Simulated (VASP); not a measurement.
Wanted: the native input for a VASP 6.6.1 run.

| Item | Value |
| --- | --- |
| Task | single point |
| Functional | LDA |
| Potentials or basis | VASP PAW LDA potentials, release 64 (Na_sv, As_d, F_h) |
| Cutoff | 1350 eV |
| k mesh | 4 × 4 × 4 |
| Occupations | gaussian, width 0.01 eV |
| Spin | no spin polarisation |
| Dipole correction | no |
| Further INCAR settings | ALGO = Normal; EDIFF = 1e-06; NBANDS = 43 |

The structure of NaAsF6 lies in POSCAR:

```
NaAsF6
1.0
    0.0000000000      3.9830493200      3.9830493200
    3.9830493200      0.0000000000      3.9830493200
    3.9830493200      3.9830493200      0.0000000000
Na As F
1 1 6
Direct
    0.5000000000      0.5000000000      0.5000000000
    0.0000000000      0.0000000000      0.0000000000
    0.7816298795      0.7816298795      0.2183701205
    0.2183701205      0.7816298795      0.2183701205
    0.7816298795      0.2183701205      0.2183701205
    0.2183701205      0.2183701205      0.7816298795
    0.7816298795      0.2183701205      0.7816298795
    0.2183701205      0.7816298795      0.7816298795
```

These files were run (other wordings do the same):

INCAR

```
ALGO = Normal
EDIFF = 1E-6
ENCUT = 1350
GGA = CA
GGA_COMPAT = F
ISIF = 2
ISMEAR = 0
LASPH = T
LCHARG = F
LREAL = F
LWAVE = F
NBANDS = 43
NELM = 120
PREC = Accurate
SIGMA = 0.01
```

KPOINTS

```
k-points
0
Gamma
  4 4 4
```

Potentials or basis: VASP PAW LDA potentials, release 64 (Na_sv, As_d, F_h).

Command:

```sh
$ cat potpaw_LDA.64/Na_sv/POTCAR potpaw_LDA.64/As_d/POTCAR potpaw_LDA.64/F_h/POTCAR > POTCAR
$ mpirun -np 1 vasp_std > vasp.out
```

It gave:

The pressure is -1.3 GPa. The largest force is 0.008 eV/Å. The band gap on the k mesh is 5.37 eV.

It took 3.2 min on 1 thread of AMD EPYC 9R45 (Zen 5) (shared host), peak memory 0.53 GiB.
